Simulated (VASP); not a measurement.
Set up this calculation in VASP 6.6.1, as the native input.

```
Task                   : relaxation of cell and atoms
Functional             : LDA
Potentials or basis    : VASP PAW LDA potentials, release 64 (Ni)
Cutoff                 : 600 eV
k mesh                 : 14 × 14 × 8
Occupations            : fermi-dirac, width 0.1 eV
Spin                   : no spin polarisation
Dipole correction      : no
Further INCAR settings : ALGO = Normal; EDIFF = 1e-07; IBRION = 2; EDIFFG = -0.01; NSW = 80; ISIF = 3
```

The structure of Ni lies in POSCAR:

```
Ni
1.0
    2.4917559660      0.0000000000      0.0000000000
   -1.2458779830      2.1579239666      0.0000000000
    0.0000000000      0.0000000000      4.0690374925
Ni
2
Direct
    0.3333333333      0.6666666667      0.2500000000
    0.6666666667      0.3333333333      0.7500000000
```

This isn't the form of Ni at room conditions, which is fcc.

One way to write it, as run:

INCAR

```
PREC = Accurate
ENCUT = 600
EDIFF = 1E-7
ISMEAR = -1
SIGMA = 0.1
LREAL = False
LASPH = True
NELM = 60
ALGO = Normal
ISIF = 3
LWAVE = False
LCHARG = False
GGA = CA
IBRION = 2
NSW = 80
EDIFFG = -0.01
```

KPOINTS

```
regular mesh
0
Gamma
  14 14 8
```

Potentials or basis: VASP PAW LDA potentials, release 64 (Ni).

Run with:

```bash
$ cat potpaw_LDA.64/Ni/POTCAR > POTCAR
$ mpirun -np 1 vasp_std > vasp.out
```

It gave:

```
Relaxed volume                        : 10.04 Å³/atom
Relaxed cell                          : a = 2.416 Å, b = 2.416 Å, c = 3.972 Å, α = 90.00°, β = 90.00°, γ = 120.00°
Space group after relaxing (to 0.1 Å) : P6_3/mmc (No. 194)
Energy gained by relaxing             : 53.9 meV/atom
Ionic steps                           : 6
Pressure after relaxing               : 0.0 GPa
Band gap on the k mesh                : zero (bands 10 and 11 overlap by 0.61 eV)
```

Caveat: the run has no spin polarisation.

It took 3.6 min on 1 thread of Intel Xeon 8259CL, on a shared host, peak memory 0.17 GiB.
